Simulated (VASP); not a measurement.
Set up this calculation in VASP 6.6.1, as the native input.

```
Task                   : relaxation of cell and atoms
Functional             : PBEsol
Potentials or basis    : VASP PAW PBE potentials, release 64 (Ge_d, Si)
Cutoff                 : 500 eV
k mesh                 : 6 × 6 × 6
Occupations            : gaussian, width 0.01 eV
Spin                   : no spin polarisation
Dipole correction      : no
Further INCAR settings : ALGO = Normal; EDIFF = 1e-07; IBRION = 2; EDIFFG = -0.0015; NSW = 70; ISIF = 3
```

The structure of SiGe7 lies in POSCAR:

```
SiGe7
1.0
    5.6388618976      0.0000000000      0.0000000000
    0.0000000000     -5.6388618976      0.0000000000
    0.0000000000      0.0000000000     -5.6388618976
Ge Si
7 1
Direct
    0.7470632316      0.7470632316      0.7470632316
    0.2529367684      0.2529367684      0.7470632316
    0.2529367684      0.7470632316      0.2529367684
    0.7470632316      0.2529367684      0.2529367684
    0.5000000000      0.0000000000      0.0000000000
    0.0000000000      0.5000000000      0.0000000000
    0.0000000000      0.0000000000      0.5000000000
    0.5000000000      0.5000000000      0.5000000000
```

One way to write it, as run:

INCAR

```
SYSTEM = SiGe7
PREC = Accurate
ENCUT = 500
EDIFF = 1E-7
ISMEAR = 0
SIGMA = 0.01
LREAL = .FALSE.
LASPH = .TRUE.
NELM = 120
ALGO = Normal
ISIF = 3
LWAVE = .FALSE.
LCHARG = .FALSE.
GGA = PS
IBRION = 2
NSW = 70
EDIFFG = -0.0015
GGA_COMPAT = .FALSE.
NELMIN = 4
```

KPOINTS

```
regular mesh
0
G
  6 6 6
  0 0 0
```

Potentials or basis: VASP PAW PBE potentials, release 64 (Ge_d, Si).

Launch:

```bash
$ cat potpaw_PBE.64/Ge_d/POTCAR potpaw_PBE.64/Si/POTCAR > POTCAR
$ mpirun -np 1 vasp_std > vasp.out
```

Results of the run:

- Relaxed volume: 22.38 Å³/atom
- Relaxed cell: a = 5.636 Å, b = 5.636 Å, c = 5.636 Å, α = 90.00°, β = 90.00°, γ = 90.00°
- Space group after relaxing (to 0.1 Å): P-43m (No. 215)
- Energy gained by relaxing: 0.0 meV/atom
- Ionic steps: 4
- Pressure after relaxing: 0.0 GPa
- Band gap on the k mesh: 0.17 eV (least direct gap 0.35 eV)

Caveat: the PAW data sets were made with another functional, which shifts forces and pressure a little.

Wall time 17 min on 1 thread of Intel Xeon 8259CL, on a shared host, peak memory 0.35 GiB.
